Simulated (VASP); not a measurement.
Here is a VASP 6.6.1 calculation.

INCAR

```
  PREC = Accurate
  ENCUT = 420
  EDIFF = 1E-6
  ISMEAR = -1
  SIGMA = 0.05
  LREAL = False
  LASPH = True
  NELM = 120
  ALGO = Normal
  ISIF = 2
  LWAVE = False
  LCHARG = False
  GGA = PS
  NBANDS = 104
  GGA_COMPAT = False
  NELMDL = -8
```

KPOINTS

```
Automatic mesh
0
Gamma
  2 3 1
```

File POSCAR:

```
Ag16B
1.0
    8.1800000000      0.0000000000      0.0000000000
    0.0000000000      5.7841330000      0.0000000000
    0.0000000000      0.0000000000     17.3381000000
Ag B
16 1
Direct
    0.2500000000      0.2499942515      0.0576764467
    0.7500000000      0.2499942515      0.0576764467
    0.2500000000      0.7500000432      0.0576764467
    0.7500000000      0.7500000432      0.0576764467
    0.0009535452      0.0056706856      0.1168870868
    0.4968704156      0.0236681971      0.1371315196
   -0.0007701711      0.4508713752      0.1332556624
    0.4861124694      0.5473248973      0.1455926543
    0.2230562347      0.2961895932      0.2361908168
    0.7359657702      0.3013761959      0.2192397091
    0.1890342298      0.8035257834      0.2271298470
    0.7697432763      0.8042691964      0.1986319147
   -0.0642542787      0.0091975755      0.3052410587
    0.4841931540      0.0562919283      0.3001943696
   -0.0495965770      0.5664980387      0.3101608596
    0.4974449878      0.5927076711      0.3054948351
    0.7162347188      0.8044420832      0.3122141411
```

Potentials or basis: VASP PAW PBE potentials, release 64 (Ag, B).

Launch:

```console
$ cat potpaw_PBE.64/Ag/POTCAR potpaw_PBE.64/B/POTCAR > POTCAR
$ mpirun -np 1 vasp_std > vasp.out
```

Q: Predict the band gap on the k mesh.

A: Zero (an odd number of electrons rules out a gap without spin polarisation).

Q: What does it give for the largest force?

A: 2.193 eV/Å.

Forces on the atoms (eV/Å):
```
Ag   0.636  0.162  0.188
Ag  -0.636  0.075 -0.126
Ag   0.052 -0.059  0.332
Ag  -0.346 -0.397 -1.551
Ag   0.252 -0.568 -0.189
Ag  -0.338  0.284 -0.210
Ag  -0.018  1.791  0.054
Ag  -0.110 -0.588 -0.271
Ag   0.177  0.033  0.243
Ag  -0.297 -0.016  0.357
Ag   0.870 -0.317  0.045
Ag  -0.672 -0.575 -0.234
Ag   0.669  2.001  0.601
Ag   0.401  0.191 -0.124
Ag  -0.066 -1.338 -0.037
Ag   0.012 -0.620 -0.253
B   -0.586 -0.059  1.177
```

Caveat: the k points lie up to 0.38 Å⁻¹ apart, too coarse for converged energies and pressures of a metal; the atoms stand as in a frame of molecular dynamics; there is no dipole correction, which matters where the two faces differ; the PAW data sets were made with another functional, which shifts forces and pressure a little.

Time and hardware: the PBEsol single point behind this (17 atoms in its input) took 16 min of wall time on one MPI rank of Intel Xeon (Emerald Rapids). The host was shared, so the time is rough.
